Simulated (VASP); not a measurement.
Write the native input for VASP 6.6.1 that does the following.

```yaml
Task: single point
Functional: revPBE
Dispersion: D3(BJ)
Potentials_or_basis: VASP PAW PBE potentials, release 64 (Sb)
Cutoff: 400 eV
k_mesh: 12 × 12 × 1
Occupations: gaussian, width 0.03 eV
Spin: no spin polarisation
Dipole_correction: yes
Further_INCAR_settings: ALGO = Normal; EDIFF = 1e-06; NBANDS = 12; NELMDL = -8
```

The structure of Sb lies in POSCAR:

```
Sb
1.0
    4.0800000000      0.0000000000      0.0000000000
   -2.0400000000      3.5333836474      0.0000000000
    0.0000000000      0.0000000000     15.6500000000
Sb
2
Direct
    0.3333330000      0.6666670000      0.4472843450
    0.6666670000      0.3333330000      0.5527156550
```

One way to write it, as run:

INCAR

```
SYSTEM = Sb
ALGO = Normal
DIPOL = 0.5 0.5 0.500
EDIFF = 1E-6
ENCUT = 400
GGA = RE
GGA_COMPAT = .FALSE.
IDIPOL = 3
ISIF = 2
ISMEAR = 0
IVDW = 12
LASPH = .TRUE.
LCHARG = .FALSE.
LDIPOL = .TRUE.
LREAL = .FALSE.
LWAVE = .FALSE.
NBANDS = 12
NELM = 120
NELMDL = -8
PREC = Accurate
SIGMA = 0.03
```

KPOINTS

```
k-points
0
G
  12 12 1
  0 0 0
```

Potentials or basis: VASP PAW PBE potentials, release 64 (Sb).

Run with:

```bash
$ cat potpaw_PBE.64/Sb/POTCAR > POTCAR
$ mpirun -np 1 vasp_std > vasp.out
```

Results of the run:

- Largest force: 0.114 eV/Å
- Band gap on the k mesh: 1.25 eV (least direct gap 1.67 eV)
- Dispersion energy per atom: -0.457 eV

Caveat: the PAW data sets were made with another functional, which shifts forces and pressure a little; spin-orbit coupling is left out, which moves the levels of the heavy elements.

Run time: 71 s on 1 thread of Intel Xeon 8259CL, with other jobs on the host, peak memory 0.27 GiB.
